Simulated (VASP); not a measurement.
Input of a VASP 6.6.1 run:

The input INCAR:

```
SYSTEM = SnTeSe
PREC = Accurate ; ENCUT = 500
EDIFF = 1E-7 ; ISMEAR = -1
SIGMA = 0.02 ; LREAL = .False.
LASPH = .True. ; NELM = 120
ALGO = Normal ; ISIF = 3
LWAVE = .False. ; LCHARG = .False.
LDIPOL = .True. ; IDIPOL = 3
DIPOL = 0.5 0.5 0.500 ; GGA = PE
IBRION = 2 ; NSW = 80
EDIFFG = -0.005 ; GGA_COMPAT = .False.
NELMIN = 4 ; NELMDL = -8
LATTICE_CONSTRAINTS = .TRUE. .TRUE. .FALSE.
```

Contents of KPOINTS:

```
Automatic mesh
0
Gamma
  12 12 1
  0 0 0
```

The input POSCAR:

```
SnTeSe
1.0
    3.5972121350      0.0000000000      0.0000000000
   -1.7986060675      3.1152770917      0.0000000000
    0.0000000000      0.0000000000     18.0000000000
Sn Se Te
1 1 1
Direct
    0.3333333333      0.6666666667      0.5000000000
    0.6666666667      0.3333333333      0.5975621839
    0.6666666667      0.3333333333      0.4024378161
```

Potentials or basis: VASP PAW PBE potentials, release 64 (Sn_d, Se, Te).

Command:

```sh
$ cat potpaw_PBE.64/Sn_d/POTCAR potpaw_PBE.64/Se/POTCAR potpaw_PBE.64/Te/POTCAR > POTCAR
$ mpirun -np 1 vasp_std > vasp.out
```

Problem. What does it give for the band gap on the k mesh?

Solution. Zero (bands 13 and 14 overlap by 1.63 eV).

Problem. What does it give for the space group after relaxing (to 0.1 Å)?

Solution. P3m1 (No. 156).

Problem. What does it give for the relaxed cell?

Solution. a = 3.761 Å, b = 3.761 Å, c = 18.000 Å, α = 90.00°, β = 90.00°, γ = 120.00°.

Final structure:
```
Sn Se Te
1.0
     3.76078    0.00000    0.00000
    -1.88039    3.25693    0.00000
     0.00000    0.00000   18.00000
Sn Se Te
1 1 1
Direct
  0.33333 0.66667 0.51243
  0.66667 0.33333 0.60551
  0.66667 0.33333 0.38207
```

Caveat: the relaxation moved the vacuum too, so the length across it says nothing of the material; spin-orbit coupling is left out, which moves the levels of the heavy elements.

Run time: the PBE cell relaxation behind this (3 atoms in its input) took 34 min (wall time) on one MPI rank of Intel Xeon Platinum 8259CL (Skylake/Cascade Lake). The host was shared, so the time is rough.
